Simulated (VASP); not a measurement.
# MoSeS in VASP: single point with PBEsol+D4

Aim: the single point of MoSeS with PBEsol+D4.

Everything below comes from runs of VASP 6.6.1. Logs are shortened: lines on timing, memory, paths and dates and some standing lists are left out, and cuts for length are marked.

## 1. The cell of the first run

The cell holds a slab with vacuum, 3 atoms: a = 3.154 Å, b = 3.154 Å, c = 25.075 Å, α = 90.00°, β = 90.00°, γ = 120.00°.

## 2. Single point, PBEsol+D4

INCAR reads:

```
PREC = Accurate
ENCUT = 400
EDIFF = 1E-6
ISMEAR = 0
SIGMA = 0.04
LREAL = F
LASPH = T
NELM = 120
ALGO = Normal
ISIF = 2
LWAVE = F
LCHARG = T
LDIPOL = T
IDIPOL = 3
DIPOL = 0.5 0.5 0.611
GGA = PS
IVDW = 13
LELF = T
LVHAR = T
LVACPOTAV = T
NBANDS = 20
GGA_COMPAT = F
NELMDL = -8
```

KPOINTS reads:

```
Automatic mesh
0
Gamma
  12 12 1
```

POSCAR reads:

```
MoSeS
1.0
    3.1543023929      0.0000000000      0.0000000000
   -1.5771511964      2.7317060034      0.0000000000
    0.0000000000      0.0000000000     25.0752403944
S Mo Se
1 1 1
Direct
    0.3333333333      0.6666666667      0.5438740478
    0.6666666667      0.3333333333      0.6101337525
    0.3333333333      0.6666666667      0.6780266117
```

Potentials or basis: VASP PAW PBE potentials, release 64 (S, Mo_sv, Se).

Launch:

```
$ cat potpaw_PBE.64/S/POTCAR potpaw_PBE.64/Mo_sv/POTCAR potpaw_PBE.64/Se/POTCAR > POTCAR
$ mpirun -np 1 vasp_std > vasp.out
```

OUTCAR:

```text
PREC = Accurate
   ENCUT = 400
   EDIFF = 1E-6
   ISMEAR = 0
   LREAL = F
   LASPH = T
   NELM = 120
   ISIF = 2
   GGA = PS
   IVDW = 13
   NELMDL = -8

 ion  position               nearest neighbor table
   1  0.333  0.667  0.544-   2 2.47   2 2.47   2 2.47
   2  0.667  0.333  0.610-   1 2.47   1 2.47   1 2.47   3 2.49   3 2.49   3 2.49
   3  0.333  0.667  0.678-   2 2.49   2 2.49   2 2.49

  LATTYP: Found a hexagonal cell.
 ALAT       =     3.1543023929
 C/A-ratio  =     7.9495359896

  Lattice vectors:

 A1 = (   3.1543023929,   0.0000000000,   0.0000000000)
 A2 = (  -1.5771511964,   2.7317060034,   0.0000000000)
 A3 = (   0.0000000000,   0.0000000000,  25.0752403944)

Analysis of symmetry for initial positions (statically):
=====================================================================
 Subroutine PRICEL returns:
 Original cell was already a primitive cell.

 Routine SETGRP: Setting up the symmetry group for a
 hexagonal supercell.

 Subroutine GETGRP returns: Found  6 space group operations
 (whereof  6 operations were pure point group operations)
 out of a pool of 24 trial point group operations.

The static configuration has the point symmetry C_3v.

Analysis of symmetry for dynamics (positions and initial velocities):
=====================================================================
 Subroutine PRICEL returns:
 Original cell was already a primitive cell.

 Routine SETGRP: Setting up the symmetry group for a
 hexagonal supercell.

 Subroutine GETGRP returns: Found  6 space group operations
 (whereof  6 operations were pure point group operations)
 out of a pool of 24 trial point group operations.

The dynamic configuration has the point symmetry C_3v.

 Subroutine INISYM returns: Found  6 space group operations
 (whereof  6 operations are pure point group operations),
 and found     1 'primitive' translations

----------------------------------------------------------------------------------------

                                     Primitive cell

  volume of cell :     216.0640

  direct lattice vectors                    reciprocal lattice vectors
     3.154302393  0.000000000  0.000000000     0.317027309  0.183035802  0.000000000
    -1.577151196  2.731706003  0.000000000     0.000000000  0.366071605  0.000000000
     0.000000000  0.000000000 25.075240394     0.000000000  0.000000000  0.039879977

  length of vectors
     3.154302393  3.154302393 25.075240394     0.366071605  0.366071605  0.039879977
[... 74 lines left out ...]
   LASPH  =      T    aspherical Exc in radial PAW
   ENCUT  =  400.0 eV  29.40 Ry    5.42 a.u.   5.14  5.14 40.89*2*pi/ulx,y,z
   NELM   =    120;   NELMIN=  2; NELMDL= -8     # of ELM steps
   EDIFF  = 0.1E-05   stopping-criterion for ELM
   LREAL  =      F    real-space projection
[... 7 lines left out ...]
   TEBEG  =    0.0;   TEEND  =   0.0 temperature during run
   PSTRESS=    0.0 pullay stress
   NELECT =      26.0000    total number of electrons
   NUPDOWN=      -1.0000    fix difference up-down
   EMIN   =  10.00;   EMAX   =-10.00  energy-range for DOS
   EFERMI =   0.00;   METHOD = LEGACY
   ISMEAR =     0;   SIGMA  =   0.04  broadening in eV -4-tet -1-fermi 0-gaus
   EFERMI_NEDOS =   21; number of points for ismear=-14 and -15
   IALGO  =     38    algorithm
   IMIX   =      4    mixing-type and parameters
     AMIX     =   0.40;   BMIX     =  1.00
     AMIX_MAG =   1.60;   BMIX_MAG =  1.00
  volume/ion in A,a.u.               =      72.02       486.02
  Fermi-wavevector in a.u.,A,eV,Ry     =   0.808237  1.527346  8.887956  0.653246
  Thomas-Fermi vector in A             =   1.917005
   LORBIT       =      0    0 simple, 1 ext, 2 COOP (PROOUT), +10 PAW based schemes
   GGA     = PS    functional components
   LHFCALC =     F    Hartree Fock is set to
   AEXX    =    0.0000 exact exchange contribution
   IVDW    =    13    specifies the selected vdW correction
   LEPSILON=     F    determine dielectric tensor
   LRPA    =     F    only Hartree local field effects (RPA)
 non-spin polarized calculation
 Gauss-broadening in eV      SIGMA  =   0.04
  energy-cutoff  :      400.00
  volume of cell :      216.06
 maximum number of plane-waves:      3949
 NGX is ok and might be reduce to    24
   NGX = 11   NGY = 11   NGZ = 81

 dipolmoment           0.000000      0.000000      0.000019 electrons x Angstroem

 number of electron      25.9999998 magnetization

 dipolmoment           0.000000      0.000000     -0.030376 electrons x Angstroem

 Free energy of the ion-electron system (eV)
  ---------------------------------------------------
  ext. energy  EPLUGINS =         0.00000000
  ---------------------------------------------------
  free energy    TOTEN  =       -22.34554276 eV

  energy without entropy =      -22.34554276  energy(sigma->0) =      -22.34554276

 E-fermi :  -2.1164     XC(G=0):  -3.2447

 val. band max:       -2.3763548751   @ k =   0.3333   0.3333   0.0000
 cond. band min:      -0.8811415116   @ k =   0.1667   0.1667   0.0000
 fundamental gap:      1.4952133634
 Fermi energy:        -2.1164254842

 k-point     1 :       0.0000    0.0000    0.0000
  band No.  band energies     occupation
      1     -63.0945      2.00000
      2     -37.3284      2.00000
      3     -37.0182      2.00000
      4     -37.0182      2.00000
      5     -16.8888      2.00000
      6     -15.5369      2.00000
[... 426 lines left out ...]
     19       4.7100      0.00000
     20       6.8947      0.00000

------------------------ aborting loop because EDIFF is reached ----------------------------------------

  DFT-D4 for vdW energy calculation

  Edisp (eV):   -0.54544

  FORCE on cell =-STRESS in cart. coord.  units (eV):
  Direction    XX          YY          ZZ          XY          YZ          ZX
  --------------------------------------------------------------------------------------
  -------------------------------------------------------------------------------------
  Total      -0.11480    -0.11480    -3.07664    -0.00000    -0.00000    -0.00000
  in kB      -0.85125    -0.85125   -22.81416    -0.00000    -0.00000    -0.00000
  external pressure =       -8.17 kB  Pullay stress =        0.00 kB

 VOLUME and BASIS-vectors are now :
 -----------------------------------------------------------------------------
  energy-cutoff  :      400.00
  volume of cell :      216.06
      direct lattice vectors                 reciprocal lattice vectors
     3.154302393  0.000000000  0.000000000     0.317027309  0.183035802  0.000000000
    -1.577151196  2.731706003  0.000000000     0.000000000  0.366071605  0.000000000
     0.000000000  0.000000000 25.075240394     0.000000000  0.000000000  0.039879977

 POSITION                                       TOTAL-FORCE (eV/Angst)
 -----------------------------------------------------------------------------------
     -0.00000      1.82114     13.63777        -0.000000      0.000000      1.830329
      1.57715      0.91057     15.29925        -0.000000      0.000000     -1.872251
     -0.00000      1.82114     17.00168         0.000000      0.000000      0.041922
 -----------------------------------------------------------------------------------
    total drift:                               -0.000000      0.000000      0.000084

  FREE ENERGIE OF THE ION-ELECTRON SYSTEM (eV)
  ---------------------------------------------------
  free  energy   TOTEN  =       -22.8909813949 eV

  energy  without entropy=      -22.8909813949  energy(sigma->0) =      -22.89098139

 vacuum level on the upper side and lower side of the slab         2.816         3.453
```

OSZICAR:

```text
N       E                     dE             d eps       ncg     rms          rms(c)
DAV:   1     0.123812826564E+03    0.12381E+03   -0.12099E+04  1064   0.822E+02
DAV:   2    -0.134942783963E+02   -0.13731E+03   -0.13340E+03  1060   0.196E+02
DAV:   3    -0.234900614472E+02   -0.99958E+01   -0.99281E+01  1008   0.472E+01
[... 18 lines left out ...]
DAV:  22    -0.223455156925E+02   -0.26703E-04   -0.10064E-06   848   0.319E-03    0.167E-03
DAV:  23    -0.223455319974E+02   -0.16305E-04   -0.36841E-07   728   0.190E-03    0.506E-04
DAV:  24    -0.223455405148E+02   -0.85174E-05   -0.33720E-07   736   0.155E-03    0.307E-04
DAV:  25    -0.223455420645E+02   -0.15496E-05   -0.35007E-08   588   0.659E-04    0.279E-04
DAV:  26    -0.223455427612E+02   -0.69675E-06   -0.17193E-08   548   0.372E-04
   1 F= -.22890981E+02 E0= -.22890981E+02  d E =-.143607E-21
```

It took 1.8 min on 1 thread of Intel Xeon Platinum 8488C (Sapphire Rapids), shared host; peak memory 0.31 GiB.

Results:

```yaml
Free_energy: -22.8910 eV
Largest_force: 1.872 eV/Å
Band_gap_on_the_k_mesh: 1.50 eV (least direct gap 1.95 eV)
Dispersion_energy_per_atom: -0.182 eV
```

Forces on the atoms (eV/Å):
```
S    0.000  0.000  1.830
Mo   0.000  0.000 -1.872
Se   0.000  0.000  0.042
```

Caveat: the PAW data sets were made with another functional, which shifts forces and pressure a little.
